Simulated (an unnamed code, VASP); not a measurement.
## NaH2 in VASP and in the unnamed code

```
Na H
1.0
     2.77742   -4.24902    0.00000
     2.77742    4.24902    0.00000
     0.00000    0.00000    4.64958
Na H
2 4
Direct
  0.67116 0.32884 0.25000
  0.32884 0.67116 0.75000
  0.05550 0.08413 0.25000
  0.91587 0.94450 0.25000
  0.08413 0.05550 0.75000
  0.94450 0.91587 0.75000
```

Alike in both runs: task relaxation of cell and atoms; functional PBE; k mesh 8 × 8 × 8; occupations gaussian, width 0.1 eV; no spin polarisation.

|  | VASP | unnamed code |
| --- | --- | --- |
| version | VASP 6.6.1 | unnamed code |
| potentials or method | VASP PAW PBE potentials, release 64 (Na_pv, H) | scalar-relativistic, plane waves, PAW |
| plane-wave cutoff (eV) | 600 | 420 |
| valence electrons in the cell | 18 | 22 |

```csv
,VASP,unnamed code,unnamed code less VASP
"gap on the k mesh at the Fermi level, each at its own relaxed structure (eV)",none,none,-
relaxed volume (Å³/atom),18.14,18.49,+0.351
relaxed length of the cell vector where the two differ most in proportion (Å),4.892,4.928,+0.0361
```

A gap of «none» marks a metal or a gap that the smearing closes. VASP's potentials hold 18 valence electrons a cell and the unnamed code's 22, so a difference there can come from the potentials and not from the codes.

Cost of the runs:

- unnamed code: 258 s of wall time on 1 thread of an Intel Xeon Platinum 8259CL (Skylake/Cascade Lake), started by `dft run input.yaml --threads 1 --pin off --max-ram 2560MiB --backend cpu --events-out ev --progress --plain --runs-dir out`.

Each time is that of a single run on a shared host, so it is rough. The unnamed code's time covers its whole relaxation, of 19 steps. The unnamed code was a development build.
